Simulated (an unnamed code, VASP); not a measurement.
One calculation of Hf2MnS3, two programs

```
CELL_PARAMETERS angstrom
6.50152 0.00000 0.00000
-3.25076 5.63049 0.00000
0.00000 0.00000 3.43777
ATOMIC_POSITIONS crystal
Hf 0.66667 0.33333 0.00000
Hf 0.33333 0.66667 0.00000
Mn 0.00000 0.00000 0.00000
S 0.50000 0.50000 0.50000
S 0.50000 0.00000 0.50000
S 0.00000 0.50000 0.50000
```

Change from the starting cell: species swapped into the CeB2Ir3 type (P6/mmm, No. 191).

Alike in both runs: functional PBE; k mesh 3 × 3 × 5; occupations gaussian, width 0.2 eV; collinear spin.

The unnamed code relaxed the structure, and its values are those at the end. VASP's run is a single point on that final structure, the one shown.

|  | VASP | unnamed code |
| --- | --- | --- |
| version | VASP 6.6.1 | unnamed code |
| potentials or method | VASP PAW PBE potentials, release 64 (Hf_pv, Mn_pv, S) | scalar-relativistic, plane waves, PAW |
| plane-wave cutoff (eV) | 540 | 420 |
| valence electrons in the cell | 51 | 85 |

VASP gave:

* gap on the k mesh at the Fermi level (eV): none
* pressure (GPa): -0.6
* net moment per atom (μB): 0.76
* size of the moment on the site where the two differ most (μB): 4.31

Task: What did the unnamed code give for the same quantities?

Result: gap on the k mesh at the Fermi level (eV): none; pressure (GPa): 0.0; net moment per atom (μB): 0.76; size of the moment on the site where the two differ most (μB): 4.61.

Site moments also hang on the region over which each program counts them. A gap of «none» marks a metal or a gap that the smearing closes. VASP's potentials hold 51 valence electrons a cell and the unnamed code's 85, so a difference there can come from the potentials and not from the codes.

The k mesh is coarse, so the values compare programs but aren't converged. Spin-orbit coupling is off throughout.

How long it took:

- unnamed code: 66 s of wall time on 1 thread of an Intel Xeon at 2.5 GHz (Skylake/Cascade Lake), started by `dft run input.yaml --threads 1 --pin off --max-ram 2560MiB --backend cpu --events-out ev --progress --plain --runs-dir out`.

Each time is that of a single run on a host shared with other jobs, which can slow it. The unnamed code's time covers its whole relaxation, of 4 steps. The unnamed code was a development build.
